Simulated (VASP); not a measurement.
# MgTe in VASP: single point with PBE

Aim: the single point of MgTe with PBE.

Program: VASP 6.6.1. These are calculated values, not measurements. Logs are shortened: lines on timing, memory, paths and dates and some standing lists are left out, and cuts for length are marked.

### Step 1. The cell of the first run

The cell holds a slab with vacuum, 20 atoms: a = 4.610 Å, b = 7.497 Å, c = 31.299 Å, α = 90.00°, β = 90.00°, γ = 90.00°.

### Step 2. Single point, PBE

INCAR

```
ALGO = Normal
DIPOL = 0.5 0.5 0.500
EDIFF = 1E-6
ENCUT = 520
GGA = PE
GGA_COMPAT = False
IDIPOL = 3
ISIF = 2
ISMEAR = 0
LASPH = True
LCHARG = False
LDIPOL = True
LREAL = False
LWAVE = False
NBANDS = 56
NELM = 120
NELMDL = -8
PREC = Accurate
SIGMA = 0.03
```

KPOINTS

```
k-points
0
Gamma
  4 3 1
```

POSCAR

```
MgTe
1.0
    4.6096405863      0.0000000000      0.0000000000
    0.0000000000      7.4969978767      0.0000000000
    0.0000000000      0.0000000000     31.2989173573
Mg Te
10 10
Direct
    0.5000000000     -0.0552356236      0.2446057740
    1.0000000000      0.5193936369      0.2626460479
    1.0000000000      0.0067831569      0.3527857820
    0.5000000000      0.5095474563      0.3927850459
    0.5000000000      0.0061069352      0.4794012200
    1.0000000000      0.5061072329      0.5205979881
    1.0000000000      0.0095482810      0.6072142173
    0.5000000000      0.5067834735      0.6472133266
    0.5000000000      0.0193926991      0.7373538146
    1.0000000000      0.4447657855      0.7553946178
    0.5000000000      0.6058287685      0.2167830306
    1.0000000000      0.1298940773      0.2671572054
    1.0000000000      0.6304214196      0.3498194032
    0.5000000000      0.1323792232      0.3945499283
    0.5000000000      0.6298798395      0.4781544320
    1.0000000000      0.1298797642      0.5218443353
    1.0000000000      0.6323804796      0.6054490719
    0.5000000000      0.1304215160      0.6501799580
    0.5000000000      0.6298921735      0.7328417917
    1.0000000000      0.1058297050      0.7832165356
```

Potentials or basis: VASP PAW PBE potentials, release 64 (Mg, Te).

Launch:

```bash
$ cat potpaw_PBE.64/Mg/POTCAR potpaw_PBE.64/Te/POTCAR > POTCAR
$ mpirun -np 1 vasp_std > vasp.out
```

OUTCAR:

```text
EDIFF = 1E-6
   ENCUT = 520
   GGA = PE
   ISIF = 2
   ISMEAR = 0
   LASPH = True
   LREAL = False
   NELM = 120
   NELMDL = -8
   PREC = Accurate

 ion  position               nearest neighbor table
   1  0.500  0.945  0.245-  11 2.69  12 2.78  12 2.78
   2  0.000  0.519  0.263-  11 2.79  11 2.79  13 2.85  12 2.92
   3  0.000  0.007  0.353-  14 2.81  14 2.81  13 2.82  12 2.83
   4  0.500  0.510  0.393-  13 2.82  13 2.82  15 2.82  14 2.83
   5  0.500  0.006  0.479-  16 2.82  16 2.82  14 2.82  15 2.82
   6  0.000  0.506  0.521-  15 2.82  15 2.82  17 2.82  16 2.82
   7  0.000  0.010  0.607-  18 2.82  18 2.82  16 2.82  17 2.83
   8  0.500  0.507  0.647-  17 2.81  17 2.81  18 2.82  19 2.83
   9  0.500  0.019  0.737-  20 2.79  20 2.79  18 2.85  19 2.92
  10  0.000  0.445  0.755-  20 2.69  19 2.78  19 2.78
  11  0.500  0.606  0.217-   1 2.69   2 2.79   2 2.79
  12  0.000  0.130  0.267-   1 2.78   1 2.78   3 2.83   2 2.92
  13  0.000  0.630  0.350-   4 2.82   4 2.82   3 2.82   2 2.85
  14  0.500  0.132  0.395-   3 2.81   3 2.81   5 2.82   4 2.83
  15  0.500  0.630  0.478-   6 2.82   6 2.82   4 2.82   5 2.82
  16  0.000  0.130  0.522-   5 2.82   5 2.82   7 2.82   6 2.82
  17  0.000  0.632  0.605-   8 2.81   8 2.81   6 2.82   7 2.83
  18  0.500  0.130  0.650-   7 2.82   7 2.82   8 2.82   9 2.85
  19  0.500  0.630  0.733-  10 2.78  10 2.78   8 2.83   9 2.92
  20  0.000  0.106  0.783-  10 2.69   9 2.79   9 2.79

  LATTYP: Found a simple orthorhombic cell.
 ALAT       =     4.6096405863
 B/A-ratio  =     1.6263736264
 C/A-ratio  =     6.7898823718

  Lattice vectors:

 A1 = (   4.6096405863,   0.0000000000,   0.0000000000)
 A2 = (   0.0000000000,   7.4969978767,   0.0000000000)
 A3 = (   0.0000000000,   0.0000000000,  31.2989173573)

Analysis of symmetry for initial positions (statically):
=====================================================================
 Subroutine PRICEL returns:
 Original cell was already a primitive cell.

 Routine SETGRP: Setting up the symmetry group for a
 simple orthorhombic supercell.

 Subroutine GETGRP returns: Found  4 space group operations
 (whereof  2 operations were pure point group operations)
 out of a pool of  8 trial point group operations.

The static configuration has the point symmetry C_1h.
 The point group associated with its full space group is C_2v.

Analysis of symmetry for dynamics (positions and initial velocities):
=====================================================================
 Subroutine PRICEL returns:
 Original cell was already a primitive cell.

 Routine SETGRP: Setting up the symmetry group for a
 simple orthorhombic supercell.

 Subroutine GETGRP returns: Found  4 space group operations
 (whereof  2 operations were pure point group operations)
 out of a pool of  8 trial point group operations.

The dynamic configuration has the point symmetry C_1h.
 The point group associated with its full space group is C_2v.

 Subroutine INISYM returns: Found  4 space group operations
 (whereof  2 operations are pure point group operations),
 and found     1 'primitive' translations

----------------------------------------------------------------------------------------

                                     Primitive cell

  volume of cell :    1081.6426

  direct lattice vectors                    reciprocal lattice vectors
     4.609640586  0.000000000  0.000000000     0.216936653  0.000000000  0.000000000
     0.000000000  7.496997877  0.000000000     0.000000000  0.133386726  0.000000000
     0.000000000  0.000000000 31.298917357     0.000000000  0.000000000  0.031949987

  length of vectors
     4.609640586  7.496997877 31.298917357     0.216936653  0.133386726  0.031949987

  position of ions in fractional coordinates (direct lattice)
     0.500000000  0.944764376  0.244605774
     0.000000000  0.519393637  0.262646048
     0.000000000  0.006783157  0.352785782
     0.500000000  0.509547456  0.392785046
     0.500000000  0.006106935  0.479401220
     0.000000000  0.506107233  0.520597988
[... 12 lines left out ...]
     0.500000000  0.629892173  0.732841792
     0.000000000  0.105829705  0.783216536

  ion indices of the primitive-cell ions
   primitive index   ion index
                 1           1
                 2           2
                 3           3
                 4           4
                 5           5
                 6           6
[... 12 lines left out ...]
                19          19
                20          20

----------------------------------------------------------------------------------------

 KPOINTS: k-points

Automatic generation of k-mesh.
 Grid dimensions read from file:
 generate k-points for:    4    3    1

 Generating k-lattice:

  Cartesian coordinates                     Fractional coordinates (reciprocal lattice)
     0.054234163  0.000000000  0.000000000     0.250000000  0.000000000  0.000000000
     0.000000000  0.044462242  0.000000000     0.000000000  0.333333333  0.000000000
     0.000000000  0.000000000  0.031949987     0.000000000  0.000000000  1.000000000

  Length of vectors
     0.054234163  0.044462242  0.031949987

  Shift w.r.t. Gamma in fractional coordinates (k-lattice)
     0.000000000  0.000000000  0.000000000

 Subroutine IBZKPT returns following result:
 ===========================================

 Found      6 irreducible k-points:

 Following reciprocal coordinates:
            Coordinates               Weight
  0.000000  0.000000  0.000000      1.000000
  0.250000  0.000000  0.000000      2.000000
  0.500000  0.000000  0.000000      1.000000
  0.000000  0.333333  0.000000      2.000000
  0.250000  0.333333  0.000000      4.000000
  0.500000  0.333333  0.000000      2.000000
   k-points           NKPTS =      6   k-points in BZ     NKDIM =      6   number of bands    NBANDS=     56
   number of dos      NEDOS =    301   number of ions     NIONS =     20
   total plane-waves  NPLWV = 483840
   dimension x,y,z NGX =    36 NGY =   56 NGZ =  240
   dimension x,y,z NGXF=    72 NGYF=  112 NGZF=  480
   ions per type =              10  10
   NGX,Y,Z   is equivalent  to a cutoff of  12.98, 12.42, 12.75 a.u.
   NGXF,Y,Z  is equivalent  to a cutoff of  25.97, 24.84, 25.50 a.u.
 SYSTEM =  unknown system
   PREC   = accura    normal or accurate (medium, high low for compatibility)
   ISTART =      0    job   : 0-new  1-cont  2-samecut
   ICHARG =      2    charge: 1-file 2-atom 10-const
   ISPIN  =      1    spin polarized calculation?
   LNONCOLLINEAR =      F non collinear calculations
   LSORBIT =      F    spin-orbit coupling
   LASPH  =      T    aspherical Exc in radial PAW
   ENCUT  =  520.0 eV  38.22 Ry    6.18 a.u.   8.57 13.94 58.20*2*pi/ulx,y,z
   NELM   =    120;   NELMIN=  2; NELMDL= -8     # of ELM steps
   EDIFF  = 0.1E-05   stopping-criterion for ELM
   LREAL  =      F    real-space projection
   EDIFFG = 0.1E-04   stopping-criterion for IOM
   NSW    =      0    number of steps for IOM
   IBRION =     -1    ionic relax: 0-MD 1-quasi-New 2-CG
   NFREE  =      0    steps in history (QN), initial steepest desc. (CG)
   ISIF   =      2    stress and relaxation
   ISYM   =      2    0-nonsym 1-usesym 2-fastsym
   POTIM  = 0.5000    time-step for ionic-motion
   TEBEG  =    0.0;   TEEND  =   0.0 temperature during run
   PSTRESS=    0.0 pullay stress
   NELECT =      80.0000    total number of electrons
   NUPDOWN=      -1.0000    fix difference up-down
   EMIN   =  10.00;   EMAX   =-10.00  energy-range for DOS
   EFERMI =   0.00;   METHOD = LEGACY
   ISMEAR =     0;   SIGMA  =   0.03  broadening in eV -4-tet -1-fermi 0-gaus
   EFERMI_NEDOS =   21; number of points for ismear=-14 and -15
   IALGO  =     38    algorithm
   IMIX   =      4    mixing-type and parameters
     AMIX     =   0.40;   BMIX     =  1.00
     AMIX_MAG =   1.60;   BMIX_MAG =  1.00
  volume/ion in A,a.u.               =      54.08       364.96
  Fermi-wavevector in a.u.,A,eV,Ry     =   0.687190  1.298601  6.425083  0.472230
  Thomas-Fermi vector in A             =   1.767634
   LORBIT       =      0    0 simple, 1 ext, 2 COOP (PROOUT), +10 PAW based schemes
   GGA     = PE    functional components
   LHFCALC =     F    Hartree Fock is set to
   AEXX    =    0.0000 exact exchange contribution
   IVDW    =     0    specifies the selected vdW correction
   LEPSILON=     F    determine dielectric tensor
   LRPA    =     F    only Hartree local field effects (RPA)
 non-spin polarized calculation
 Gauss-broadening in eV      SIGMA  =   0.03
  energy-cutoff  :      520.00
  volume of cell :     1081.64
 maximum number of plane-waves:     29188
 NGX is ok and might be reduce to    36
   NGX = 17   NGY = 27   NGZ =117

 number of electron      79.9999999 magnetization

 dipolmoment           0.000000      0.000000      0.001092 electrons x Angstroem

 Free energy of the ion-electron system (eV)
  ---------------------------------------------------
  ext. energy  EPLUGINS =         0.00000000
  ---------------------------------------------------
  free energy    TOTEN  =       -62.76682649 eV

  energy without entropy =      -62.76682649  energy(sigma->0) =      -62.76682649

 E-fermi :  -0.7639     XC(G=0):  -5.3012

 val. band max:       -0.9400668231   @ k =   0.0000   0.0000   0.0000
 cond. band min:       1.4292326720   @ k =   0.0000   0.0000   0.0000
 fundamental gap:      2.3692994952
 Fermi energy:        -0.7638728983

 k-point     1 :       0.0000    0.0000    0.0000
  band No.  band energies     occupation
      1     -11.1208      2.00000
      2     -11.0177      2.00000
      3     -10.8740      2.00000
      4     -10.7181      2.00000
      5     -10.6148      2.00000
      6     -10.5546      2.00000
[... 44 lines left out ...]
     51       3.3051      0.00000
     52       3.4447      0.00000
[... 273 lines left out ...]
     51       3.3623      0.00000
     52       3.3646      0.00000
 [bands above 52 left out]

------------------------ aborting loop because EDIFF is reached ----------------------------------------

 vacuum level on the upper side and lower side of the slab       (xc-potential included)        -0.201        -0.207

  FORCE on cell =-STRESS in cart. coord.  units (eV):
  Direction    XX          YY          ZZ          XY          YZ          ZX
  --------------------------------------------------------------------------------------
  -------------------------------------------------------------------------------------
  Total       -0.7065593     -0.6155152     -0.0484395      0.0000000      0.0000000      0.0000000
  in kB       -1.0465873     -0.9117286     -0.0717508      0.0000000      0.0000000      0.0000000
  external PRESSURE =      -0.6766889 kB  Pullay stress =       0.0000000 kB

 VOLUME and BASIS-vectors are now :
 -----------------------------------------------------------------------------
  energy-cutoff  :      520.00
  volume of cell :     1081.64
      direct lattice vectors                 reciprocal lattice vectors
     4.609640586  0.000000000  0.000000000     0.216936653  0.000000000  0.000000000
     0.000000000  7.496997877  0.000000000     0.000000000  0.133386726  0.000000000
     0.000000000  0.000000000 31.298917357     0.000000000  0.000000000  0.031949987

 POSITION                                       TOTAL-FORCE (eV/Angst)
 -----------------------------------------------------------------------------------
      2.30482      7.08290      7.65590         0.000000     -0.007137      0.023733
      0.00000      3.89389      8.22054         0.000000     -0.051363     -0.016184
      0.00000      0.05085     11.04181         0.000000      0.006309      0.001608
      2.30482      3.82008     12.29375         0.000000      0.008491     -0.008444
      2.30482      0.04578     15.00474         0.000000      0.006182      0.002521
      0.00000      3.79428     16.29415         0.000000      0.006182     -0.002521
[... 12 lines left out ...]
      2.30482      4.72230     22.93715         0.000000      0.013497      0.008125
      0.00000      0.79341     24.51383         0.000000      0.023969      0.006798
 -----------------------------------------------------------------------------------
    total drift:                               -0.000000      0.001404      0.066260

  FREE ENERGIE OF THE ION-ELECTRON SYSTEM (eV)
  ---------------------------------------------------
  free  energy   TOTEN  =       -62.7668264948 eV

  energy  without entropy=      -62.7668264948  energy(sigma->0) =      -62.76682649

 vacuum level on the upper side and lower side of the slab         4.675         4.669
```

Wall time 23 min (1 thread of Oxide Virtual Turin-like, shared host); peak memory 0.99 GiB.

What came out:

```
Free energy            : -62.7668 eV
Largest force          : 0.054 eV/Å
Band gap on the k mesh : 2.37 eV
```

Forces in eV/Å, atoms in the order of the input:
```
Mg   0.000 -0.007  0.024
Mg   0.000 -0.051 -0.016
Mg   0.000  0.006  0.002
Mg   0.000  0.008 -0.008
Mg   0.000  0.006  0.003
Mg   0.000  0.006 -0.003
Mg   0.000  0.008  0.008
Mg   0.000  0.006 -0.002
Mg   0.000 -0.051  0.016
Mg   0.000 -0.007 -0.024
Te   0.000  0.024 -0.007
Te   0.000  0.013 -0.008
Te   0.000  0.005  0.015
Te   0.000 -0.010  0.003
Te   0.000  0.004  0.001
Te   0.000  0.004 -0.001
Te   0.000 -0.010 -0.003
Te   0.000  0.005 -0.015
Te   0.000  0.013  0.008
Te   0.000  0.024  0.007
```

Caveat: spin-orbit coupling is left out, which moves the levels of the heavy elements.
